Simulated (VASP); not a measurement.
# Ca2P in VASP: further runs

Runs on Ca2P. Level: PBE. Tasks: single point.

All numbers are computed with VASP 6.6.1; they aren't measurements. Logs are shortened: lines on timing, memory, paths and dates and some standing lists are left out, and cuts for length are marked.

## Step 1: The cell of the first run

Symmetry: Amm2, No. 38, orthorhombic system. Conventional cell: a = 4.003 Å, b = 12.922 Å, c = 6.946 Å, α = 90.00°, β = 90.00°, γ = 90.00°. Within 4.1 Å of Ca (site symmetry m) lie 4 P at 2.86 to 2.99 Å and 8 Ca at 3.43 to 4.00 Å. Within 3.8 Å of Ca (site symmetry mm2) lie 4 P at 2.91 Å and 4 Ca at 3.43 to 3.63 Å. Ca (site symmetry mm2) has 2 P at 3.06 Å and 8 Ca at 3.63 to 4.00 Å within 4.1 Å. Within 3.8 Å of P (site symmetry m) lie 7 Ca at 2.86 to 3.06 Å.

## Step 2: Single point, PBE

Contents of INCAR:

```
PREC = Accurate
ENCUT = 520
EDIFF = 1E-6
ISMEAR = 0
SIGMA = 0.1
LREAL = False
LASPH = True
NELM = 100
ALGO = Normal
ISIF = 2
LWAVE = False
LCHARG = False
GGA = PE
NBANDS = 34
```

Contents of KPOINTS:

```
Automatic mesh
0
Gamma
  4 4 4
```

Contents of POSCAR:

```
Ca2P
1.0
    4.0026120963      0.0000000000      0.0000000000
    0.0000000000      6.4612459743      3.4731820063
    0.0000000000     -6.4612459743      3.4731820063
Ca P
4 2
Direct
    0.0000000000      0.4661321712      0.9666253071
    0.0000000000      0.5508502240      0.5508502240
    0.0000000000      0.9666253071      0.4661321712
    0.5000000000      0.1156989183      0.1156989183
    0.5000000000      0.2966070007      0.6049438916
    0.5000000000      0.6049438916      0.2966070007
```

Potentials or basis: VASP PAW PBE potentials, release 64 (Ca_sv, P).

Started as:

```
$ cat potpaw_PBE.64/Ca_sv/POTCAR potpaw_PBE.64/P/POTCAR > POTCAR
$ mpirun -np 1 vasp_std > vasp.out
```

OUTCAR:

```text
PREC = Accurate
   ENCUT = 520
   EDIFF = 1E-6
   ISMEAR = 0
   LREAL = False
   LASPH = True
   NELM = 100
   ISIF = 2
   GGA = PE

 ion  position               nearest neighbor table
   1  0.000  0.466  0.967-   6 2.86   6 2.86   5 2.99   5 2.99
   2  0.000  0.551  0.551-   5 2.91   6 2.91   5 2.91   6 2.91
   3  0.000  0.967  0.466-   5 2.86   5 2.86   6 2.99   6 2.99
   4  0.500  0.116  0.116-   5 3.06   6 3.06
   5  0.500  0.297  0.605-   3 2.86   3 2.86   2 2.91   2 2.91   1 2.99   1 2.99   4 3.06
   6  0.500  0.605  0.297-   1 2.86   1 2.86   2 2.91   2 2.91   3 2.99   3 2.99   4 3.06

  LATTYP: Found a base centered orthorhombic cell.
 ALAT       =     6.9463640126
 B/A-ratio  =     1.8603246137
 C/A-ratio  =     0.5762168653

  Lattice vectors:

 A1 = (   0.0000000000,   6.4612459743,   3.4731820063)
 A2 = (   0.0000000000,  -6.4612459743,   3.4731820063)
 A3 = (   4.0026120963,   0.0000000000,   0.0000000000)

Analysis of symmetry for initial positions (statically):
=====================================================================
 Subroutine PRICEL returns:
 Original cell was already a primitive cell.

 Routine SETGRP: Setting up the symmetry group for a
 base centered orthorhombic supercell.

 Subroutine GETGRP returns: Found  4 space group operations
 (whereof  4 operations were pure point group operations)
 out of a pool of  8 trial point group operations.

The static configuration has the point symmetry C_2v.

Analysis of symmetry for dynamics (positions and initial velocities):
=====================================================================
 Subroutine PRICEL returns:
 Original cell was already a primitive cell.

 Routine SETGRP: Setting up the symmetry group for a
 base centered orthorhombic supercell.

 Subroutine GETGRP returns: Found  4 space group operations
 (whereof  4 operations were pure point group operations)
 out of a pool of  8 trial point group operations.

The dynamic configuration has the point symmetry C_2v.

 Subroutine INISYM returns: Found  4 space group operations
 (whereof  4 operations are pure point group operations),
 and found     1 'primitive' translations

----------------------------------------------------------------------------------------

                                     Primitive cell

  volume of cell :     179.6459

  direct lattice vectors                    reciprocal lattice vectors
     4.002612096  0.000000000  0.000000000     0.249836851  0.000000000  0.000000000
     0.000000000  6.461245974  3.473182006     0.000000000  0.077384455  0.143960207
     0.000000000 -6.461245974  3.473182006     0.000000000 -0.077384455  0.143960207

  length of vectors
     4.002612096  7.335577195  7.335577195     0.249836851  0.163440800  0.163440800

  position of ions in fractional coordinates (direct lattice)
     0.000000000  0.466132171  0.966625307
     0.000000000  0.550850224  0.550850224
     0.000000000  0.966625307  0.466132171
     0.500000000  0.115698918  0.115698918
     0.500000000  0.296607001  0.604943892
     0.500000000  0.604943892  0.296607001

  ion indices of the primitive-cell ions
   primitive index   ion index
                 1           1
                 2           2
                 3           3
                 4           4
                 5           5
                 6           6

----------------------------------------------------------------------------------------

 KPOINTS: Automatic mesh

Automatic generation of k-mesh.
 Grid dimensions read from file:
 generate k-points for:    4    4    4

 Generating k-lattice:

  Cartesian coordinates                     Fractional coordinates (reciprocal lattice)
     0.062459213  0.000000000  0.000000000     0.250000000  0.000000000  0.000000000
     0.000000000  0.019346114  0.035990052     0.000000000  0.250000000  0.000000000
     0.000000000 -0.019346114  0.035990052     0.000000000  0.000000000  0.250000000

  Length of vectors
     0.062459213  0.040860200  0.040860200

  Shift w.r.t. Gamma in fractional coordinates (k-lattice)
     0.000000000  0.000000000  0.000000000

 Subroutine IBZKPT returns following result:
 ===========================================

 Found     21 irreducible k-points:

 Following reciprocal coordinates:
            Coordinates               Weight
  0.000000  0.000000  0.000000      1.000000
  0.250000  0.000000  0.000000      2.000000
  0.500000  0.000000  0.000000      1.000000
  0.000000  0.250000  0.000000      4.000000
  0.250000  0.250000  0.000000      8.000000
  0.500000  0.250000  0.000000      4.000000
[... 13 lines left out ...]
  0.250000  0.500000  0.500000      2.000000
  0.500000  0.500000  0.500000      1.000000
   k-points           NKPTS =     21   k-points in BZ     NKDIM =     21   number of bands    NBANDS=     34
   number of dos      NEDOS =    301   number of ions     NIONS =      6
   total plane-waves  NPLWV =  94080
   dimension x,y,z NGX =    30 NGY =   56 NGZ =   56
   dimension x,y,z NGXF=    60 NGYF=  112 NGZF=  112
   ions per type =               4   2
   NGX,Y,Z   is equivalent  to a cutoff of  12.46, 12.69, 12.69 a.u.
   NGXF,Y,Z  is equivalent  to a cutoff of  24.92, 25.38, 25.38 a.u.
 SYSTEM =  unknown system
   PREC   = accura    normal or accurate (medium, high low for compatibility)
   ISTART =      0    job   : 0-new  1-cont  2-samecut
   ICHARG =      2    charge: 1-file 2-atom 10-const
   ISPIN  =      1    spin polarized calculation?
   LNONCOLLINEAR =      F non collinear calculations
   LSORBIT =      F    spin-orbit coupling
   LASPH  =      T    aspherical Exc in radial PAW
   ENCUT  =  520.0 eV  38.22 Ry    6.18 a.u.   7.44 13.64 13.64*2*pi/ulx,y,z
   NELM   =    100;   NELMIN=  2; NELMDL= -5     # of ELM steps
   EDIFF  = 0.1E-05   stopping-criterion for ELM
   LREAL  =      F    real-space projection
   EDIFFG = 0.1E-04   stopping-criterion for IOM
   NSW    =      0    number of steps for IOM
   IBRION =     -1    ionic relax: 0-MD 1-quasi-New 2-CG
   NFREE  =      0    steps in history (QN), initial steepest desc. (CG)
   ISIF   =      2    stress and relaxation
   ISYM   =      2    0-nonsym 1-usesym 2-fastsym
   POTIM  = 0.5000    time-step for ionic-motion
   TEBEG  =    0.0;   TEEND  =   0.0 temperature during run
   PSTRESS=    0.0 pullay stress
   NELECT =      50.0000    total number of electrons
   NUPDOWN=      -1.0000    fix difference up-down
   EMIN   =  10.00;   EMAX   =-10.00  energy-range for DOS
   EFERMI =   0.00;   METHOD = LEGACY
   ISMEAR =     0;   SIGMA  =   0.10  broadening in eV -4-tet -1-fermi 0-gaus
   EFERMI_NEDOS =   21; number of points for ismear=-14 and -15
   IALGO  =     38    algorithm
   IMIX   =      4    mixing-type and parameters
     AMIX     =   0.40;   BMIX     =  1.00
     AMIX_MAG =   1.60;   BMIX_MAG =  1.00
  volume/ion in A,a.u.               =      29.94       202.05
  Fermi-wavevector in a.u.,A,eV,Ry     =   1.068872  2.019875 15.544486  1.142487
  Thomas-Fermi vector in A             =   2.204534
   LORBIT       =      0    0 simple, 1 ext, 2 COOP (PROOUT), +10 PAW based schemes
   GGA     = PE    functional components
   LHFCALC =     F    Hartree Fock is set to
   AEXX    =    0.0000 exact exchange contribution
   IVDW    =     0    specifies the selected vdW correction
   LEPSILON=     F    determine dielectric tensor
   LRPA    =     F    only Hartree local field effects (RPA)
 non-spin polarized calculation
 Gauss-broadening in eV      SIGMA  =   0.10
  energy-cutoff  :      520.00
  volume of cell :      179.65
 maximum number of plane-waves:      4862
 NGX is ok and might be reduce to    30
   NGX = 15   NGY = 27   NGZ = 27

 number of electron      49.9999997 magnetization

 Free energy of the ion-electron system (eV)
  ---------------------------------------------------
  ext. energy  EPLUGINS =         0.00000000
  ---------------------------------------------------
  free energy    TOTEN  =       -23.63398416 eV

  energy without entropy =      -23.63258033  energy(sigma->0) =      -23.63328225

 E-fermi :   3.2720     XC(G=0):  -8.4680

 val. band max:        3.2049055207   @ k =   0.5000   0.5000   0.5000
 cond. band min:       3.3449824970   @ k =   0.0000   0.5000   0.5000
 fundamental gap:      0.1400769762
 Fermi energy:         3.2719561682

 k-point     1 :       0.0000    0.0000    0.0000
  band No.  band energies     occupation
      1     -38.9111      2.00000
      2     -37.9908      2.00000
      3     -37.9673      2.00000
      4     -37.9066      2.00000
      5     -19.9235      2.00000
      6     -19.8883      2.00000
[... 26 lines left out ...]
     33       5.6711      0.00000
     34       6.5869      0.00000

 k-point     2 :       0.2500    0.0000    0.0000
  band No.  band energies     occupation
      1     -38.9094      2.00000
      2     -37.9888      2.00000
      3     -37.9656      2.00000
      4     -37.9048      2.00000
      5     -19.9196      2.00000
      6     -19.8949      2.00000
[... 26 lines left out ...]
     33       6.1294      0.00000
     34       6.3201      0.00000

 k-point     3 :       0.5000    0.0000    0.0000
  band No.  band energies     occupation
      1     -38.9077      2.00000
      2     -37.9868      2.00000
      3     -37.9638      2.00000
      4     -37.9029      2.00000
      5     -19.9238      2.00000
      6     -19.9158      2.00000
[... 26 lines left out ...]
     33       6.1956      0.00000
     34       6.6137      0.00000

 k-point     4 :       0.0000    0.2500    0.0000
  band No.  band energies     occupation
      1     -38.9111      2.00000
      2     -37.9873      2.00000
      3     -37.9707      2.00000
      4     -37.9067      2.00000
      5     -19.9232      2.00000
      6     -19.8873      2.00000
[... 26 lines left out ...]
     33       5.7880      0.00000
     34       6.0824      0.00000

 k-point     5 :       0.2500    0.2500    0.0000
  band No.  band energies     occupation
      1     -38.9094      2.00000
      2     -37.9854      2.00000
      3     -37.9689      2.00000
      4     -37.9049      2.00000
      5     -19.9195      2.00000
      6     -19.8951      2.00000
[... 510 lines left out ...]
 k-point    19 :       0.0000    0.5000    0.5000
  band No.  band energies     occupation
      1     -38.9111      2.00000
      2     -37.9895      2.00000
      3     -37.9682      2.00000
      4     -37.9071      2.00000
      5     -19.9225      2.00000
      6     -19.8881      2.00000
[... 26 lines left out ...]
     33       5.8528      0.00000
     34       5.8851      0.00000

 k-point    20 :       0.2500    0.5000    0.5000
  band No.  band energies     occupation
      1     -38.9094      2.00000
      2     -37.9875      2.00000
      3     -37.9664      2.00000
      4     -37.9052      2.00000
      5     -19.9193      2.00000
      6     -19.8950      2.00000
[... 26 lines left out ...]
     33       6.1243      0.00000
     34       6.3285      0.00000

 k-point    21 :       0.5000    0.5000    0.5000
  band No.  band energies     occupation
      1     -38.9077      2.00000
      2     -37.9856      2.00000
      3     -37.9647      2.00000
      4     -37.9033      2.00000
      5     -19.9240      2.00000
      6     -19.9162      2.00000
[... 26 lines left out ...]
     33       5.9959      0.00000
     34       6.4655      0.00000

------------------------ aborting loop because EDIFF is reached ----------------------------------------

  FORCE on cell =-STRESS in cart. coord.  units (eV):
  Direction    XX          YY          ZZ          XY          YZ          ZX
  --------------------------------------------------------------------------------------
  -------------------------------------------------------------------------------------
  Total        0.2187621      0.1457902      0.1503431      0.0000000      0.0000000      0.0000000
  in kB        1.9510366      1.3002344      1.3408398      0.0000000      0.0000000      0.0000000
  external PRESSURE =       1.5307036 kB  Pullay stress =       0.0000000 kB

 VOLUME and BASIS-vectors are now :
 -----------------------------------------------------------------------------
  energy-cutoff  :      520.00
  volume of cell :      179.65
      direct lattice vectors                 reciprocal lattice vectors
     4.002612096  0.000000000  0.000000000     0.249836851  0.000000000  0.000000000
     0.000000000  6.461245974  3.473182006     0.000000000  0.077384455  0.143960207
     0.000000000 -6.461245974  3.473182006     0.000000000 -0.077384455  0.143960207

 POSITION                                       TOTAL-FORCE (eV/Angst)
 -----------------------------------------------------------------------------------
      0.00000     -3.23381      4.97623         0.000000      0.005682     -0.009870
      0.00000      0.00000      3.82641         0.000000      0.000000      0.015014
      0.00000      3.23381      4.97623         0.000000     -0.005682     -0.009870
      2.00131      0.00000      0.80369         0.000000      0.000000     -0.023828
      2.00131     -1.99224      3.13125         0.000000      0.013205      0.014277
      2.00131      1.99224      3.13125         0.000000     -0.013205      0.014277
 -----------------------------------------------------------------------------------
    total drift:                                0.000000      0.000000      0.000382

  FREE ENERGIE OF THE ION-ELECTRON SYSTEM (eV)
  ---------------------------------------------------
  free  energy   TOTEN  =       -23.6339841639 eV

  energy  without entropy=      -23.6325803284  energy(sigma->0) =      -23.63328225
```

Wall time 1.8 min (1 thread of Intel Xeon Platinum 8559C (Emerald Rapids), shared host); peak memory 0.34 GiB.

What came out:

| Property | Result |
| --- | --- |
| Free energy | -23.6340 eV |
| Pressure | 0.2 GPa |
| Largest force | 0.024 eV/Å |
| Band gap on the k mesh | 0.14 eV (least direct gap 0.40 eV) |

Forces on the atoms (eV/Å):
```
Ca   0.000  0.006 -0.010
Ca   0.000  0.000  0.015
Ca   0.000 -0.006 -0.010
Ca   0.000  0.000 -0.024
P    0.000  0.013  0.014
P    0.000 -0.013  0.014
```

## Step 3: Single point, PBE

Contents of INCAR:

```
ALGO = Normal
EDIFF = 1E-6
ENCUT = 520
GGA = PE
ISIF = 2
ISMEAR = 0
LASPH = True
LCHARG = True
LELF = True
LREAL = False
LVHAR = True
LWAVE = False
NBANDS = 62
NELM = 80
PREC = Accurate
SIGMA = 0.1
```

Contents of KPOINTS:

```
k-points
0
Gamma
  3 3 2
```

Contents of POSCAR:

```
Ca2P
1.0
    7.3280637005      0.2173745211      0.0034715998
   -3.4623202856      6.0219856184      0.0006692889
   -0.0034321913     -0.0039027554      8.0052225056
Ca P
8 4
Direct
    0.5006786117      0.5339870794     -0.0001543685
    0.5009258266      0.5343667447      0.4997825694
    0.0006044588      0.4497290961     -0.0001413293
    0.0007808470      0.4495721921      0.5002467518
    0.4996041891      0.0337122749      0.0002511292
    0.4993063998      0.0337041714      0.4998885259
   -0.0028841773     -0.1174767820      0.2499423156
   -0.0013505311     -0.1157293254      0.7501430980
    0.3085915493      0.7036317235      0.2500933578
    0.3087003991      0.7037724418      0.7500760970
    0.6929132947      0.3958906442      0.2500383165
    0.6921291323      0.3948397393      0.7498335366
```

Potentials or basis: VASP PAW PBE potentials, release 64 (Ca_sv, P).

Started as:

```
$ cat potpaw_PBE.64/Ca_sv/POTCAR potpaw_PBE.64/P/POTCAR > POTCAR
$ mpirun -np 1 vasp_std > vasp.out
```

Wall time 4.3 min (1 thread of Intel Xeon Platinum 8559C (Emerald Rapids), shared host); peak memory 0.52 GiB.

The run converged. Its results:

* Free energy: -47.2672 eV
* Pressure: 0.1 GPa
* Largest force: 0.036 eV/Å
* Band gap on the k mesh: 0.20 eV

Forces in eV/Å, atoms in the order of the input:
```
Ca  -0.010  0.003 -0.001
Ca  -0.009  0.001  0.008
Ca  -0.002 -0.008  0.000
Ca  -0.008 -0.009 -0.003
Ca   0.003  0.005 -0.001
Ca   0.004  0.009  0.001
Ca   0.015  0.033  0.003
Ca   0.007  0.011 -0.004
P   -0.008 -0.019 -0.006
P   -0.010 -0.015 -0.001
P    0.008 -0.014 -0.005
P    0.011  0.002  0.007
```

Levels at points of the mesh, in eV from the valence-band top:
| k point | band 48 | band 49 | band 50 | band 51 | band 52 | band 53 |
| --- | --- | --- | --- | --- | --- | --- |
| (0.00, 0.00, 0.00) | -1.36 | -0.55 | -0.16 | 0.54 | 0.60 | 0.77 |
| (0.00, 0.00, 0.50) | -1.52 | -1.15 | -1.14 | 1.04 | 1.05 | 1.13 |

Caveat: an odd mesh through Γ misses points on the zone boundary, where band edges can lie.
